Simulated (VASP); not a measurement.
# YZn23S24 (a cell with a defect) in VASP: single point with PBE

Aim: the single point of YZn23S24 (a cell with a defect) with PBE.

Program: VASP 6.6.1. These are calculated values, not measurements. Logs are shortened: lines on timing, memory, paths and dates and some standing lists are left out, and cuts for length are marked.

## Step 1: The cell of the first run

The cell holds a defect, 48 atoms: a = 7.645 Å, b = 11.468 Å, c = 12.520 Å, α = 90.00°, β = 90.00°, γ = 120.00°.

## Step 2: Single point, PBE

INCAR reads:

```
SYSTEM = YZn23S24
PREC = Accurate
ENCUT = 520
EDIFF = 1E-7
ISMEAR = -1
SIGMA = 0.01
LREAL = Auto
LASPH = .True.
NELM = 80
ALGO = Normal
ISIF = 2
LWAVE = .False.
LCHARG = .False.
GGA = PE
NELECT = 430.0
NBANDS = 246
LUSENCCL = .False.
```

KPOINTS reads:

```
regular mesh
0
Gamma
  3 2 2
  0 0 0
```

POSCAR reads:

```
YZn23S24
1.0
    7.6454000000      0.0000000000      0.0000000000
   -5.7340500000      9.9316659330      0.0000000000
    0.0000000000      0.0000000000     12.5200000000
Y Zn S
1 23 24
Direct
   -0.0015151664     -0.0032334766     -0.0027256537
    0.0016895956      0.3396152297      0.0030450194
    0.0052192232      0.6632813289      0.0022821138
    0.4975317952     -0.0031686762      0.0029447905
    0.5107895747      0.3431571282      0.0026861947
    0.4856968371      0.6588470512      0.0016357901
    0.0001142022      0.0002319289      0.5011971938
   -0.0004847273      0.3345374337      0.4992579051
   -0.0003251685      0.6651525286      0.4991355259
    0.5005295074      0.0006561108      0.4993151547
    0.5027362276      0.3351699420      0.4995318308
    0.4976464289      0.6647877087      0.4992997972
    0.1720449315      0.2289964169      0.2563626407
    0.1662281485      0.5554198395      0.2506459021
    0.1703521837      0.8858166311      0.2562392462
    0.6669899205      0.2231275093      0.2516690019
    0.6672844592      0.5563200607      0.2509562046
    0.6577578928      0.8852462597      0.2559667312
    0.3398868069      0.1142360948      0.7422829116
    0.3324461448      0.4438613203      0.7487098058
    0.3328284872      0.7770417797      0.7481869667
    0.8312817534      0.1136508118      0.7420140272
    0.8342686211      0.4449443068      0.7488821795
    0.8290981720      0.7723923858      0.7419381761
    0.0002556776      0.0005342261      0.2037152684
   -0.0003366225      0.3329166891      0.1883011816
    0.0006987225      0.6674819176      0.1876899197
    0.5000445745      0.0001475530      0.1884002038
    0.5004275791      0.3339179241      0.1881034528
    0.4995884209      0.6666645046      0.1872467245
   -0.0000936901     -0.0005043188      0.6904959099
    0.0010360723      0.3353375923      0.6856407326
    0.0016036266      0.6655718934      0.6854890875
    0.4985889648     -0.0017577848      0.6852912158
    0.5026569288      0.3361190627      0.6860408703
    0.4960853326      0.6648621518      0.6857704342
    0.1677425753      0.2233299790      0.4416012331
    0.1663661011      0.5554066318      0.4364573010
    0.1666472794      0.8883801725      0.4411573403
    0.6664832707      0.2223484162      0.4378071022
    0.6673548338      0.5564069594      0.4371097736
    0.6656355763      0.8880568156      0.4410537741
    0.3649488858      0.1244339492      0.9307548768
    0.3282326021      0.4402369840      0.9367431865
    0.3346912309      0.7786154198      0.9366543325
    0.8207539049      0.1221042157      0.9303816470
    0.8375763738      0.4469436873      0.9366440734
    0.8129159276      0.7523577041      0.9299909027
```

Potentials or basis: VASP PAW PBE potentials, release 64 (Y_sv, Zn, S).

The run is started by

```
$ cat potpaw_PBE.64/Y_sv/POTCAR potpaw_PBE.64/Zn/POTCAR potpaw_PBE.64/S/POTCAR > POTCAR
$ mpirun -np 1 vasp_std > vasp.out
```

OUTCAR:

```text
SYSTEM = YZn23S24
   PREC = Accurate
   ENCUT = 520
   EDIFF = 1E-7
   ISMEAR = -1
   LREAL = Auto
   LASPH = .True.
   NELM = 80
   ISIF = 2
   GGA = PE
   NELECT = 430.0

 ion  position               nearest neighbor table
   1  0.998  0.997  0.997-  46 2.56  43 2.57  48 2.57  25 2.58
   2  0.002  0.340  0.003-  47 2.31  44 2.32  26 2.32  46 2.35
   3  0.005  0.663  0.002-  47 2.30  27 2.32  45 2.33  48 2.35
   4  0.498  0.997  0.003-  45 2.32  28 2.32  46 2.33  43 2.34
   5  0.511  0.343  0.003-  47 2.32  29 2.32  44 2.33  43 2.36
   6  0.486  0.659  0.002-  44 2.32  30 2.33  45 2.34  48 2.35
[... 40 lines left out ...]
  47  0.838  0.447  0.937-   3 2.30   2 2.31   5 2.32  23 2.35
  48  0.813  0.752  0.930-   3 2.35   6 2.35  24 2.36   1 2.57

  LATTYP: Found a simple monoclinic cell.
 ALAT       =     7.6454000000
 B/A-ratio  =     1.6375859994
 C/A-ratio  =     1.3228756555
 COS(beta)  =    -0.1889822365

  Lattice vectors:

 A1 = (   7.6454000000,   0.0000000000,   0.0000000000)
 A2 = (   0.0000000000,   0.0000000000,  12.5200000000)
 A3 = (  -1.9113500000,  -9.9316659330,   0.0000000000)

Analysis of symmetry for initial positions (statically):
=====================================================================
 Subroutine PRICEL returns:
 Original cell was already a primitive cell.

 Routine SETGRP: Setting up the symmetry group for a
 simple monoclinic supercell.

 Subroutine GETGRP returns: Found  1 space group operations
 (whereof  1 operations were pure point group operations)
 out of a pool of  4 trial point group operations.

The static configuration has the point symmetry C_1 .

Analysis of symmetry for dynamics (positions and initial velocities):
=====================================================================
 Subroutine PRICEL returns:
 Original cell was already a primitive cell.

 Routine SETGRP: Setting up the symmetry group for a
 simple monoclinic supercell.

 Subroutine GETGRP returns: Found  1 space group operations
 (whereof  1 operations were pure point group operations)
 out of a pool of  4 trial point group operations.

The dynamic configuration has the point symmetry C_1 .

 Subroutine INISYM returns: Found  1 space group operations
 (whereof  1 operations are pure point group operations),
 and found     1 'primitive' translations

----------------------------------------------------------------------------------------

                                     Primitive cell

  volume of cell :     950.6631

  direct lattice vectors                    reciprocal lattice vectors
     7.645400000  0.000000000  0.000000000     0.130797604  0.075516032 -0.000000000
    -5.734050000  9.931665933  0.000000000     0.000000000  0.100688042  0.000000000
     0.000000000  0.000000000 12.520000000     0.000000000 -0.000000000  0.079872204

  length of vectors
     7.645400000 11.468100000 12.520000000     0.151032064  0.100688042  0.079872204

  position of ions in fractional coordinates (direct lattice)
     0.998484834  0.996766523  0.997274346
     0.001689596  0.339615230  0.003045019
     0.005219223  0.663281329  0.002282114
     0.497531795  0.996831324  0.002944791
     0.510789575  0.343157128  0.002686195
     0.485696837  0.658847051  0.001635790
[... 40 lines left out ...]
     0.837576374  0.446943687  0.936644073
     0.812915928  0.752357704  0.929990903

  ion indices of the primitive-cell ions
   primitive index   ion index
                 1           1
                 2           2
                 3           3
                 4           4
                 5           5
                 6           6
[... 40 lines left out ...]
                47          47
                48          48

----------------------------------------------------------------------------------------

[... 21 lines left out ...]
|           W    W    AA    RRRRR   N    N  II  N    N   GGGG   !!!           |
|           W    W   A  A   R    R  NN   N  II  NN   N  G    G  !!!           |
|           W    W  A    A  R    R  N N  N  II  N N  N  G       !!!           |
|           W WW W  AAAAAA  RRRRR   N  N N  II  N  N N  G  GGG   !            |
|           WW  WW  A    A  R   R   N   NN  II  N   NN  G    G                |
|           W    W  A    A  R    R  N    N  II  N    N   GGGG   !!!           |
|                                                                             |
|     Your reciprocal lattice and k-lattice belong to different lattice       |
|     classes:                                                                |
|                                                                             |
|        The reciprocal lattice is simple monoclinic,                         |
|        whereas your k-lattice is hexagonal.                                 |
|                                                                             |
|     Results are often still useful ...                                      |
|                                                                             |
 -----------------------------------------------------------------------------

 Subroutine IBZKPT returns following result:
 ===========================================

 Found      8 irreducible k-points:

 Following reciprocal coordinates:
            Coordinates               Weight
  0.000000  0.000000  0.000000      1.000000
  0.333333  0.000000  0.000000      2.000000
  0.000000  0.500000  0.000000      1.000000
  0.333333  0.500000  0.000000      2.000000
  0.000000  0.000000  0.500000      1.000000
  0.333333  0.000000  0.500000      2.000000
  0.000000  0.500000  0.500000      1.000000
  0.333333  0.500000  0.500000      2.000000
   k-points           NKPTS =      8   k-points in BZ     NKDIM =      8   number of bands    NBANDS=    246
   number of dos      NEDOS =    301   number of ions     NIONS =     48
   total plane-waves  NPLWV = 518400
   dimension x,y,z NGX =    60 NGY =   90 NGZ =   96
   dimension x,y,z NGXF=   120 NGYF=  180 NGZF=  192
   ions per type =               1  23  24
   NGX,Y,Z   is equivalent  to a cutoff of  13.05, 13.05, 12.75 a.u.
   NGXF,Y,Z  is equivalent  to a cutoff of  26.09, 26.09, 25.49 a.u.
 SYSTEM =  YZn23S24
   PREC   = accura    normal or accurate (medium, high low for compatibility)
   ISTART =      0    job   : 0-new  1-cont  2-samecut
   ICHARG =      2    charge: 1-file 2-atom 10-const
   ISPIN  =      1    spin polarized calculation?
   LNONCOLLINEAR =      F non collinear calculations
   LSORBIT =      F    spin-orbit coupling
   LASPH  =      T    aspherical Exc in radial PAW
   ENCUT  =  520.0 eV  38.22 Ry    6.18 a.u.  14.22 21.32 23.28*2*pi/ulx,y,z
   NELM   =     80;   NELMIN=  2; NELMDL= -5     # of ELM steps
   EDIFF  = 0.1E-06   stopping-criterion for ELM
   LREAL  =      T    real-space projection
   EDIFFG = 0.1E-05   stopping-criterion for IOM
   NSW    =      0    number of steps for IOM
   IBRION =     -1    ionic relax: 0-MD 1-quasi-New 2-CG
   NFREE  =      0    steps in history (QN), initial steepest desc. (CG)
   ISIF   =      2    stress and relaxation
   ISYM   =      2    0-nonsym 1-usesym 2-fastsym
   POTIM  = 0.5000    time-step for ionic-motion
   TEBEG  =    0.0;   TEEND  =   0.0 temperature during run
   PSTRESS=    0.0 pullay stress
   NELECT =     430.0000    total number of electrons
   NUPDOWN=      -1.0000    fix difference up-down
   EMIN   =  10.00;   EMAX   =-10.00  energy-range for DOS
   EFERMI =   0.00;   METHOD = LEGACY
   ISMEAR =    -1;   SIGMA  =   0.01  broadening in eV -4-tet -1-fermi 0-gaus
   EFERMI_NEDOS =   21; number of points for ismear=-14 and -15
   IALGO  =     38    algorithm
   IMIX   =      4    mixing-type and parameters
     AMIX     =   0.40;   BMIX     =  1.00
     AMIX_MAG =   1.60;   BMIX_MAG =  1.00
  volume/ion in A,a.u.               =      19.81       133.65
  Fermi-wavevector in a.u.,A,eV,Ry     =   1.256672  2.374767 21.486670  1.579226
  Thomas-Fermi vector in A             =   2.390369
   LORBIT       =      0    0 simple, 1 ext, 2 COOP (PROOUT), +10 PAW based schemes
   GGA     = PE    functional components
   LHFCALC =     F    Hartree Fock is set to
   AEXX    =    0.0000 exact exchange contribution
   IVDW    =     0    specifies the selected vdW correction
   LEPSILON=     F    determine dielectric tensor
   LRPA    =     F    only Hartree local field effects (RPA)
 non-spin polarized calculation
  energy-cutoff  :      520.00
  volume of cell :      950.66
 maximum number of plane-waves:     25646
 NGX is ok and might be reduce to    60

 number of electron     430.0000070 magnetization

 Free energy of the ion-electron system (eV)
  ---------------------------------------------------
  ext. energy  EPLUGINS =         0.00000000
  ---------------------------------------------------
  free energy    TOTEN  =      -174.69336588 eV

  energy without entropy =     -174.69336588  energy(sigma->0) =     -174.69336588

 E-fermi :   2.4366     XC(G=0):  -9.6217

 val. band max:        2.1981192230   @ k =   0.0000   0.0000   0.0000
 cond. band min:       4.3804888432   @ k =   0.0000   0.0000   0.0000
 fundamental gap:      2.1823696202
 Fermi energy:         2.4365617836

 k-point     1 :       0.0000    0.0000    0.0000
  band No.  band energies     occupation
      1     -39.7607      2.00000
      2     -19.8684      2.00000
      3     -19.8503      2.00000
      4     -19.8472      2.00000
      5     -10.9265      2.00000
      6     -10.5122      2.00000
[... 1829 lines left out ...]
    226       6.5231      0.00000
    227       6.5551      0.00000
 [bands above 227 left out]

------------------------ aborting loop because EDIFF is reached ----------------------------------------

  FORCE on cell =-STRESS in cart. coord.  units (eV):
  Direction    XX          YY          ZZ          XY          YZ          ZX
  --------------------------------------------------------------------------------------
  -------------------------------------------------------------------------------------
  Total        9.0709541      9.3096903      7.8694190      0.0862263      0.1441972     -0.0319136
  in kB       15.2875154     15.6898638     13.2625370      0.1453194      0.2430193     -0.0537849
  external PRESSURE =      14.7466387 kB  Pullay stress =       0.0000000 kB

 VOLUME and BASIS-vectors are now :
 -----------------------------------------------------------------------------
  energy-cutoff  :      520.00
  volume of cell :      950.66
      direct lattice vectors                 reciprocal lattice vectors
     7.645400000  0.000000000  0.000000000     0.130797604  0.075516032 -0.000000000
    -5.734050000  9.931665933  0.000000000     0.000000000  0.100688042  0.000000000
     0.000000000  0.000000000 12.520000000     0.000000000 -0.000000000  0.079872204

 POSITION                                       TOTAL-FORCE (eV/Angst)
 -----------------------------------------------------------------------------------
      1.91831      9.89955     12.48587         0.005891     -0.003548     -0.022519
     -1.93445      3.37295      0.03812        -0.002036     -0.020215      0.019417
     -3.76339      6.58749      0.02857         0.008472      0.018743      0.008596
     -1.91205      9.90020      0.03687         0.001976     -0.000146      0.017444
      1.93751      3.40812      0.03363        -0.003347      0.022313      0.018144
     -0.06452      6.54345      0.02048        -0.008616     -0.005166      0.008303
[... 40 lines left out ...]
      3.84081      4.43890     11.72678        -0.000361     -0.017700     -0.014297
      1.90101      7.47217     11.64349         0.000680      0.015604      0.012061
 -----------------------------------------------------------------------------------
    total drift:                               -0.009189      0.012594     -0.006159

  FREE ENERGIE OF THE ION-ELECTRON SYSTEM (eV)
  ---------------------------------------------------
  free  energy   TOTEN  =      -174.6933658849 eV

  energy  without entropy=     -174.6933658849  energy(sigma->0) =     -174.69336588
```

Run time: 5.6 min. Hardware: 1 × NVIDIA H100 80GB with 1 thread of AMD EPYC 7R13 (Zen 3), shared host; peak memory 2.5 GiB.

What came out:

| Item | Value |
| --- | --- |
| Free energy | -174.6934 eV |
| Largest force | 0.036 eV/Å |

Forces on the atoms (eV/Å):
```
Y    0.006 -0.004 -0.023
Zn  -0.002 -0.020  0.019
Zn   0.008  0.019  0.009
Zn   0.002  0.000  0.017
Zn  -0.003  0.022  0.018
Zn  -0.009 -0.005  0.008
Zn   0.001  0.000 -0.012
Zn  -0.005  0.005 -0.002
Zn   0.006 -0.006  0.004
Zn   0.000  0.000 -0.005
Zn   0.005  0.010 -0.003
Zn  -0.006 -0.009  0.006
Zn   0.001 -0.003  0.006
Zn  -0.002 -0.006 -0.002
Zn  -0.005  0.007  0.010
Zn   0.000  0.003  0.002
Zn   0.002 -0.005  0.000
Zn   0.005  0.005  0.004
Zn   0.010  0.006 -0.012
Zn   0.002 -0.007  0.012
Zn  -0.003  0.008  0.008
Zn  -0.009  0.007 -0.017
Zn  -0.002 -0.005  0.015
Zn   0.003 -0.006 -0.015
S   -0.001  0.001 -0.036
S   -0.004  0.005 -0.003
S   -0.002 -0.002 -0.005
S   -0.001  0.001 -0.002
S    0.004  0.002 -0.002
S    0.000  0.000 -0.008
S   -0.002  0.001  0.024
S    0.001 -0.012  0.002
S   -0.006  0.008 -0.002
S    0.001  0.005  0.009
S   -0.001 -0.004  0.006
S    0.004  0.007 -0.002
S    0.000 -0.017 -0.007
S    0.000  0.000 -0.005
S   -0.010  0.010 -0.011
S    0.000 -0.004 -0.001
S    0.000 -0.001 -0.006
S    0.011  0.013 -0.009
S   -0.018 -0.022  0.016
S    0.005  0.003 -0.012
S   -0.007  0.002 -0.015
S    0.020 -0.012  0.024
S    0.000 -0.018 -0.014
S    0.001  0.016  0.012
```

Levels at points of the mesh, in eV from the Fermi level:
| k point | band 212 | band 213 | band 214 | band 215 | band 216 | band 217 | band 218 | band 219 |
| --- | --- | --- | --- | --- | --- | --- | --- | --- |
| (0.00, 0.00, 0.00) | -0.67 | -0.32 | -0.25 | -0.24 | 1.94 | 2.59 | 2.76 | 2.86 |
| (0.00, 0.50, 0.00) | -0.63 | -0.51 | -0.46 | -0.41 | 2.56 | 2.74 | 2.79 | 2.91 |
| (0.00, 0.00, 0.50) | -0.52 | -0.49 | -0.30 | -0.30 | 2.59 | 2.68 | 2.80 | 2.82 |
| (0.00, 0.50, 0.50) | -0.76 | -0.65 | -0.55 | -0.55 | 2.56 | 2.86 | 3.03 | 3.19 |

Caveat: the cell carries a net charge on a neutralising background, which shifts energy and pressure; the cell is charged against a uniform background, so pressure and absolute levels hang on convention.
